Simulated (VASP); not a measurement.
Input of a VASP 6.6.1 run:

Contents of INCAR:

```
  PREC = Accurate
  ENCUT = 600
  EDIFF = 1E-7
  ISMEAR = 0
  SIGMA = 0.2
  LREAL = False
  LASPH = True
  NELM = 200
  ALGO = Normal
  ISIF = 3
  LWAVE = False
  LCHARG = False
  GGA = PE
  IBRION = 2
  NSW = 36
  EDIFFG = -0.08
  GGA_COMPAT = False
  NELMIN = 4
  LMAXMIX = 6
```

Contents of KPOINTS:

```
regular mesh
0
Gamma
  6 6 4
```

POSCAR

```
DyMgF
1.0
    3.5708837200      0.0000000000      0.0000000000
   -1.7854418600      3.0924760100      0.0000000000
    0.0000000000      0.0000000000      4.7588134500
Dy Mg F
1 1 1
Direct
    0.0000000000      0.0000000000      0.0000000000
    0.3333333300      0.6666666700      0.5000000000
    0.3333333300      0.6666666700      0.0000000000
```

Potentials or basis: VASP PAW PBE potentials, release 64 (Dy_3, Mg, F), 4f in core.

Launch:

```bash
$ cat potpaw_PBE.64/Dy_3/POTCAR potpaw_PBE.64/Mg/POTCAR potpaw_PBE.64/F/POTCAR > POTCAR
$ mpirun -np 1 vasp_std > vasp.out
```

**Question.** What does it give for the relaxed volume?

**Answer.** 25.02 Å³/atom.

**Question.** Predict the relaxed cell.

**Answer.** a = 3.851 Å, b = 3.851 Å, c = 5.843 Å, α = 90.00°, β = 90.00°, γ = 120.00°.

**Question.** What does it give for the band gap on the k mesh?

**Answer.** Zero (bands 9 and 10 overlap by 0.84 eV).

**Question.** Predict the space group after relaxing (to 0.1 Å).

**Answer.** P-6m2 (No. 187).

Final structure:
```cif
data_structure
_symmetry_space_group_name_H-M 'P 1'
_symmetry_Int_Tables_number 1
_cell_length_a 3.8512
_cell_length_b 3.8512
_cell_length_c 5.8426
_cell_angle_alpha 90.000
_cell_angle_beta 90.000
_cell_angle_gamma 120.000
_cell_volume 75.05
loop_
_atom_site_label
_atom_site_type_symbol
_atom_site_fract_x
_atom_site_fract_y
_atom_site_fract_z
_atom_site_occupancy
Dy1 Dy 0.00000 0.00000 0.00000 1
Mg1 Mg 0.33333 0.66667 0.50000 1
F1 F 0.33333 0.66667 0.00000 1
```

Caveat: the volume moved by over 15 % at a fixed basis, so the end points are rough; spin-orbit coupling is left out, which moves the levels of the heavy elements; the 4f electrons are frozen in the core, so they carry no moment and show no levels; the run has no spin polarisation. Spin polarisation is off, so any magnetic state and its effect on volume and gap are missing.

Timing: the PBE cell relaxation behind this (3 atoms in its input) took 98 s of wall time on one MPI rank of Intel Xeon Platinum 8488C (Sapphire Rapids). The host was shared with other jobs, which can slow a run.
